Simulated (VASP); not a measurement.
# CuO (C2/c) in VASP: notebook

The runs below take CuO through single point, relaxation of cell and atoms, with PBEsol+U, LDA, RPBE+D3(BJ), BLYP+D3(BJ), BLYP+D4.

Program: VASP 6.6.1. These are calculated values, not measurements. Logs are shortened: lines on timing, memory, paths and dates and some standing lists are left out, and cuts for length are marked.

## (1) The cell of the first run

The structure is monoclinic, space group C2/c (No. 15). The conventional cell has a = 4.684 Å, b = 3.423 Å, c = 5.129 Å, α = 90.00°, β = 99.54°, γ = 90.00°. Within 2.6 Å of Cu (site symmetry -1) lie 4 O at 1.95 to 1.96 Å. O (site symmetry 2) has 6 Cu at 1.95 to 2.78 Å and 6 O at 2.62 to 2.90 Å within 3.0 Å.

## (2) Single point, PBEsol+U

The input, INCAR:

```
SYSTEM = CuO
PREC = Accurate
ENCUT = 520
EDIFF = 1E-6
ISMEAR = -1
SIGMA = 0.05
LREAL = .FALSE.
LASPH = .TRUE.
NELM = 150
ALGO = Normal
ISIF = 2
LWAVE = .FALSE.
LCHARG = .FALSE.
LMAXMIX = 4
LDAU = .TRUE.
LDAUTYPE = 2
LDAUL = 2 -1
LDAUU = 8 0
LDAUJ = 0 0
LDAUPRINT = 1
GGA = PS
NBANDS = 25
```

The input, KPOINTS:

```
regular mesh
0
G
  10 10 5
  0 0 0
```

The input, POSCAR:

```
CuO
1.0
    2.3418500000     -1.7113000000      0.0000000000
    2.3418500000      1.7113000000      0.0000000000
   -0.8500274268      0.0000000000      5.0578693947
Cu O
2 2
Direct
    0.5000000000      0.0000000000      0.5000000000
    0.0000000000      0.5000000000      0.0000000000
    0.4184000000      0.5816000000      0.7500000000
    0.5816000000      0.4184000000      0.2500000000
```

Potentials or basis: VASP PAW PBE potentials, release 64 (Cu, O).

Command:

```bash
$ cat potpaw_PBE.64/Cu/POTCAR potpaw_PBE.64/O/POTCAR > POTCAR
$ mpirun -np 1 vasp_std > vasp.out
```

OUTCAR:

```text
SYSTEM = CuO
   PREC = Accurate
   ENCUT = 520
   EDIFF = 1E-6
   ISMEAR = -1
   LREAL = .FALSE.
   LASPH = .TRUE.
   NELM = 150
   ISIF = 2
   GGA = PS

 ion  position               nearest neighbor table
   1  0.500  0.000  0.500-   3 1.95   4 1.95   4 1.96   3 1.96
   2  0.000  0.500  0.000-   4 1.95   3 1.95   4 1.96   3 1.96
   3  0.418  0.582  0.750-   2 1.95   1 1.95   2 1.96   1 1.96
   4  0.582  0.418  0.250-   1 1.95   2 1.95   2 1.96   1 1.96

  LATTYP: Found a base centered monoclinic cell.
 ALAT       =     4.6837000000
 B/A-ratio  =     0.7307470589
 C/A-ratio  =     1.0950317057
 COS(beta)  =    -0.1657361228

  Lattice vectors:

 A1 = (   2.3418500000,  -1.7113000000,   0.0000000000)
 A2 = (   2.3418500000,   1.7113000000,   0.0000000000)
 A3 = (  -0.8500274268,   0.0000000000,   5.0578693947)

Analysis of symmetry for initial positions (statically):
=====================================================================
 Subroutine PRICEL returns:
 Original cell was already a primitive cell.

 Routine SETGRP: Setting up the symmetry group for a
 base centered monoclinic supercell.

 Subroutine GETGRP returns: Found  4 space group operations
 (whereof  2 operations were pure point group operations)
 out of a pool of  4 trial point group operations.

The static configuration has the point symmetry S_2 .
 The point group associated with its full space group is C_2h.

Analysis of symmetry for dynamics (positions and initial velocities):
=====================================================================
 Subroutine PRICEL returns:
 Original cell was already a primitive cell.

 Routine SETGRP: Setting up the symmetry group for a
 base centered monoclinic supercell.

 Subroutine GETGRP returns: Found  4 space group operations
 (whereof  2 operations were pure point group operations)
 out of a pool of  4 trial point group operations.

The dynamic configuration has the point symmetry S_2 .
 The point group associated with its full space group is C_2h.

 Subroutine INISYM returns: Found  4 space group operations
 (whereof  2 operations are pure point group operations),
 and found     1 'primitive' translations

----------------------------------------------------------------------------------------

                                     Primitive cell

  volume of cell :      40.5399

  direct lattice vectors                    reciprocal lattice vectors
     2.341850000 -1.711300000  0.000000000     0.213506416 -0.292175539  0.035881968
     2.341850000  1.711300000  0.000000000     0.213506416  0.292175539  0.035881968
    -0.850027427  0.000000000  5.057869395     0.000000000  0.000000000  0.197711709

  length of vectors
     2.900484289  2.900484289  5.128800000     0.363646877  0.363646877  0.197711709

  position of ions in fractional coordinates (direct lattice)
     0.500000000  0.000000000  0.500000000
     0.000000000  0.500000000  0.000000000
     0.418400000  0.581600000  0.750000000
     0.581600000  0.418400000  0.250000000

  ion indices of the primitive-cell ions
   primitive index   ion index
                 1           1
                 2           2
                 3           3
[... 101 lines left out ...]
   J (eV)           for each species LDAUJ =   0.0  0.0
   GGA     = PS    functional components
   LHFCALC =     F    Hartree Fock is set to
   AEXX    =    0.0000 exact exchange contribution
   IVDW    =     0    specifies the selected vdW correction
   LEPSILON=     F    determine dielectric tensor
   LRPA    =     F    only Hartree local field effects (RPA)
 non-spin polarized calculation
  energy-cutoff  :      520.00
  volume of cell :       40.54
 maximum number of plane-waves:      1129
 NGX is ok and might be reduce to    24

atom =   1  type =  1  l = 2

 onsite density matrix

spin component  1

  0.9646 -0.0084 -0.0082 -0.0063  0.0028
 -0.0084  0.9177 -0.0005 -0.0733  0.0234
 -0.0082 -0.0005  0.9757 -0.0022 -0.0005
 -0.0063 -0.0733 -0.0022  0.8749  0.0299
  0.0028  0.0234 -0.0005  0.0299  0.9629

spin component  2

  0.9646 -0.0084 -0.0082 -0.0063  0.0028
 -0.0084  0.9177 -0.0005 -0.0733  0.0234
 -0.0082 -0.0005  0.9757 -0.0022 -0.0005
 -0.0063 -0.0733 -0.0022  0.8749  0.0299
  0.0028  0.0234 -0.0005  0.0299  0.9629

 occupancies and eigenvectors

  o =  0.8097  v = -0.0686 -0.5825 -0.0145 -0.7731  0.2410  0.0000  0.0000  0.0000  0.0000  0.0000      0.0000  0.0000  0.0000  0.0000  0.0000  0.0000  0.0000  0.0000  0.0000  0.0000
  o =  0.8097  v =  0.0000  0.0000  0.0000  0.0000  0.0000 -0.0686 -0.5825 -0.0145 -0.7731  0.2410      0.0000  0.0000  0.0000  0.0000  0.0000  0.0000  0.0000  0.0000  0.0000  0.0000
  o =  0.9606  v =  0.8712  0.1037  0.4528 -0.1576  0.0203  0.0000  0.0000  0.0000  0.0000  0.0000      0.0000  0.0000  0.0000  0.0000  0.0000  0.0000  0.0000  0.0000  0.0000  0.0000
  o =  0.9606  v =  0.0000  0.0000  0.0000  0.0000  0.0000  0.8712  0.1037  0.4528 -0.1576  0.0203      0.0000  0.0000  0.0000  0.0000  0.0000  0.0000  0.0000  0.0000  0.0000  0.0000
  o =  0.9713  v =  0.0130  0.4006 -0.2654 -0.5185 -0.7072  0.0000  0.0000  0.0000  0.0000  0.0000      0.0000  0.0000  0.0000  0.0000  0.0000  0.0000  0.0000  0.0000  0.0000  0.0000
  o =  0.9713  v =  0.0000  0.0000  0.0000  0.0000  0.0000  0.0130  0.4006 -0.2654 -0.5185 -0.7072      0.0000  0.0000  0.0000  0.0000  0.0000  0.0000  0.0000  0.0000  0.0000  0.0000
  o =  0.9735  v =  0.0000  0.0000  0.0000  0.0000  0.0000  0.0548 -0.6690  0.1784  0.2907 -0.6581      0.0000  0.0000  0.0000  0.0000  0.0000  0.0000  0.0000  0.0000  0.0000  0.0000
  o =  0.9735  v =  0.0548 -0.6690  0.1784  0.2907 -0.6581  0.0000  0.0000  0.0000  0.0000  0.0000      0.0000  0.0000  0.0000  0.0000  0.0000  0.0000  0.0000  0.0000  0.0000  0.0000
  o =  0.9808  v =  0.0000  0.0000  0.0000  0.0000  0.0000 -0.4829  0.2046  0.8322 -0.1554 -0.0913      0.0000  0.0000  0.0000  0.0000  0.0000  0.0000  0.0000  0.0000  0.0000  0.0000
  o =  0.9808  v = -0.4829  0.2046  0.8322 -0.1554 -0.0913  0.0000  0.0000  0.0000  0.0000  0.0000      0.0000  0.0000  0.0000  0.0000  0.0000  0.0000  0.0000  0.0000  0.0000  0.0000

atom =   2  type =  1  l = 2

 onsite density matrix

spin component  1

  0.9646 -0.0084  0.0082  0.0063 -0.0028
 -0.0084  0.9177  0.0005  0.0733 -0.0234
  0.0082  0.0005  0.9757 -0.0022 -0.0005
  0.0063  0.0733 -0.0022  0.8749  0.0299
 -0.0028 -0.0234 -0.0005  0.0299  0.9629

spin component  2

  0.9646 -0.0084  0.0082  0.0063 -0.0028
 -0.0084  0.9177  0.0005  0.0733 -0.0234
  0.0082  0.0005  0.9757 -0.0022 -0.0005
  0.0063  0.0733 -0.0022  0.8749  0.0299
 -0.0028 -0.0234 -0.0005  0.0299  0.9629

 occupancies and eigenvectors

  o =  0.8097  v =  0.0686  0.5825 -0.0145 -0.7731  0.2410  0.0000  0.0000  0.0000  0.0000  0.0000      0.0000  0.0000  0.0000  0.0000  0.0000  0.0000  0.0000  0.0000  0.0000  0.0000
  o =  0.8097  v =  0.0000  0.0000  0.0000  0.0000  0.0000  0.0686  0.5825 -0.0145 -0.7731  0.2410      0.0000  0.0000  0.0000  0.0000  0.0000  0.0000  0.0000  0.0000  0.0000  0.0000
  o =  0.9606  v =  0.8712  0.1037 -0.4528  0.1576 -0.0203  0.0000  0.0000  0.0000  0.0000  0.0000      0.0000  0.0000  0.0000  0.0000  0.0000  0.0000  0.0000  0.0000  0.0000  0.0000
  o =  0.9606  v =  0.0000  0.0000  0.0000  0.0000  0.0000  0.8712  0.1037 -0.4528  0.1576 -0.0203      0.0000  0.0000  0.0000  0.0000  0.0000  0.0000  0.0000  0.0000  0.0000  0.0000
  o =  0.9713  v = -0.0130 -0.4006 -0.2654 -0.5185 -0.7072  0.0000  0.0000  0.0000  0.0000  0.0000      0.0000  0.0000  0.0000  0.0000  0.0000  0.0000  0.0000  0.0000  0.0000  0.0000
  o =  0.9713  v =  0.0000  0.0000  0.0000  0.0000  0.0000 -0.0130 -0.4006 -0.2654 -0.5185 -0.7072      0.0000  0.0000  0.0000  0.0000  0.0000  0.0000  0.0000  0.0000  0.0000  0.0000
  o =  0.9735  v =  0.0000  0.0000  0.0000  0.0000  0.0000 -0.0548  0.6690  0.1784  0.2907 -0.6581      0.0000  0.0000  0.0000  0.0000  0.0000  0.0000  0.0000  0.0000  0.0000  0.0000
  o =  0.9735  v = -0.0548  0.6690  0.1784  0.2907 -0.6581  0.0000  0.0000  0.0000  0.0000  0.0000      0.0000  0.0000  0.0000  0.0000  0.0000  0.0000  0.0000  0.0000  0.0000  0.0000
  o =  0.9808  v =  0.0000  0.0000  0.0000  0.0000  0.0000 -0.4829  0.2046 -0.8322  0.1554  0.0913      0.0000  0.0000  0.0000  0.0000  0.0000  0.0000  0.0000  0.0000  0.0000  0.0000
  o =  0.9808  v = -0.4829  0.2046 -0.8322  0.1554  0.0913  0.0000  0.0000  0.0000  0.0000  0.0000      0.0000  0.0000  0.0000  0.0000  0.0000  0.0000  0.0000  0.0000  0.0000  0.0000

 number of electron      34.0000001 magnetization

 Free energy of the ion-electron system (eV)
  ---------------------------------------------------
  ext. energy  EPLUGINS =         0.00000000
  ---------------------------------------------------
  free energy    TOTEN  =       -16.34779920 eV

  energy without entropy =      -16.33130890  energy(sigma->0) =      -16.33955405

 E-fermi :   4.6908     XC(G=0): -12.0857

 val. band max:        4.6878027111   @ k =   0.5000   0.5000   0.4000
 cond. band min:       4.7247159615   @ k =   0.5000   0.1000   0.2000
 fundamental gap:      0.0369132504
 Fermi energy:         4.6907555870

 k-point     1 :       0.0000    0.0000    0.0000
  band No.  band energies     occupation
      1     -14.6001      2.00000
      2     -13.2310      2.00000
      3      -3.3806      2.00000
      4      -1.1197      2.00000
      5      -0.9149      2.00000
      6      -0.1220      2.00000
[... 661 lines left out ...]
     24      18.6975      0.00000
     25      19.5129      0.00000

 [... further k-points ...]

------------------------ aborting loop because EDIFF is reached ----------------------------------------

  FORCE on cell =-STRESS in cart. coord.  units (eV):
  Direction    XX          YY          ZZ          XY          YZ          ZX
  --------------------------------------------------------------------------------------
  -------------------------------------------------------------------------------------
  Total       -2.2066579     -1.4912751     -2.8159818      0.0000000      0.0000000      0.1536799
  in kB      -87.2092927    -58.9366590   -111.2903717      0.0000000      0.0000000      6.0735826
  external PRESSURE =     -85.8121078 kB  Pullay stress =       0.0000000 kB

 VOLUME and BASIS-vectors are now :
 -----------------------------------------------------------------------------
  energy-cutoff  :      520.00
  volume of cell :       40.54
      direct lattice vectors                 reciprocal lattice vectors
     2.341850000 -1.711300000  0.000000000     0.213506416 -0.292175539  0.035881968
     2.341850000  1.711300000  0.000000000     0.213506416  0.292175539  0.035881968
    -0.850027427  0.000000000  5.057869395     0.000000000  0.000000000  0.197711709

 POSITION                                       TOTAL-FORCE (eV/Angst)
 -----------------------------------------------------------------------------------
      0.74591     -0.85565      2.52893         0.000000      0.000000      0.000000
      1.17092      0.85565      0.00000         0.000000     -0.000000      0.000000
      1.70433      0.27928      3.79340        -0.000000     -0.282397     -0.000000
      2.12934     -0.27928      1.26447        -0.000000      0.282397      0.000000
 -----------------------------------------------------------------------------------
    total drift:                                0.000000      0.000000     -0.000000

  FREE ENERGIE OF THE ION-ELECTRON SYSTEM (eV)
  ---------------------------------------------------
  free  energy   TOTEN  =       -16.3477991957 eV

  energy  without entropy=      -16.3313089002  energy(sigma->0) =      -16.33955405
```

It took 53 s on 1 thread of AMD EPYC 9R45 (Zen 5), shared host; peak memory 0.22 GiB.

What came out:

- Free energy: -16.3478 eV
- Pressure: -8.6 GPa
- Largest force: 0.282 eV/Å
- Band gap on the k mesh: zero (bands 17 and 18 overlap by 0.68 eV)

Forces on the atoms (eV/Å):
```
Cu   0.000  0.000  0.000
Cu   0.000  0.000  0.000
O    0.000 -0.282  0.000
O    0.000  0.282  0.000
```

Eigenvalues of the final occupation matrices:
```
    site  spin  trace               eigenvalues
site 1 d     1   4.70  0.81 0.96 0.97 0.97 0.98
site 1 d     2   4.70  0.81 0.96 0.97 0.97 0.98
site 2 d     1   4.70  0.81 0.96 0.97 0.97 0.98
site 2 d     2   4.70  0.81 0.96 0.97 0.97 0.98
```

Caveat: the stress differs along the axes, from -11 to -6 GPa; the PAW data sets were made with another functional, which shifts forces and pressure a little; U without spin polarisation on a metal has little footing.

## (3) Single point, LDA

This run uses another cell than the first one, of 10.34 Å³/atom.

The input, INCAR:

```
SYSTEM = CuO
  ALGO = Normal
  EDIFF = 1E-6
  ENCUT = 820
  GGA_COMPAT = .False.
  ISIF = 2
  ISMEAR = -1
  LASPH = .True.
  LCHARG = .False.
  LREAL = .False.
  LWAVE = .False.
  NBANDS = 33
  NELM = 120
  PREC = Accurate
  SIGMA = 0.05
```

The input, KPOINTS:

```
k-points
0
Gamma
  10 10 5
  0 0 0
```

The input, POSCAR:

```
CuO
1.0
    2.3573593924     -1.7226334429      0.0000000000
    2.3573593924      1.7226334429      0.0000000000
   -0.8556569116      0.0000000000      5.0913661947
Cu O
2 2
Direct
    0.5000000000      0.0000000000      0.5000000000
    0.0000000000      0.5000000000      0.0000000000
    0.4184000000      0.5816000000      0.7500000000
    0.5816000000      0.4184000000      0.2500000000
```

Potentials or basis: VASP PAW LDA potentials, release 64 (Cu_sv_GW, O).

Command:

```bash
$ cat potpaw_LDA.64/Cu_sv_GW/POTCAR potpaw_LDA.64/O/POTCAR > POTCAR
$ mpirun -np 1 vasp_std > vasp.out
```

It took 7.4 min on 1 thread of Intel Xeon Platinum 8375C at 2.90GHz (Ice Lake), shared host; peak memory 0.44 GiB.

Results (log left out):

| Property | Result |
| --- | --- |
| Free energy | -23.4269 eV |
| Pressure | -12.9 GPa |
| Largest force | 0.503 eV/Å |
| Band gap on the k mesh | zero (bands 25 and 26 overlap by 0.60 eV) |

Forces on the atoms (eV/Å):
```
Cu   0.000  0.000  0.000
Cu   0.000  0.000  0.000
O    0.000 -0.503  0.000
O    0.000  0.503  0.000
```

Stress tensor (GPa, compression positive):
```
-14.05   0.00   0.67
  0.00  -8.52   0.00
  0.67   0.00 -16.27
```

Levels at points of the mesh, in eV from the Fermi level:
```
           k point  band 21  band 22  band 23  band 24  band 25  band 26  band 27  band 28  band 29  band 30
(0.00, 0.00, 0.00)    -2.32    -2.15    -2.10    -1.60     0.22     0.93     1.64     5.90     7.93    13.07
(0.50, 0.00, 0.00)    -1.97    -1.54    -1.45    -1.37     0.00     0.25     4.71     6.11     6.77    10.84
(0.50, 0.50, 0.00)    -2.07    -2.07    -1.66    -1.17    -0.63     1.05     3.26     6.85     8.33     9.72
```

Caveat: the stress differs along the axes, from -16 to -9 GPa; semilocal functionals often make such compounds metallic where correlation or magnetic order opens a gap, which also shifts bond lengths. With open d or f shells a metallic result of LDA can be an artefact of self-interaction; +U or a hybrid may open a gap.

(Continued in part 2 of 2.)

The gap in the log of VASP goes by the Fermi energy; the results here count the filled bands.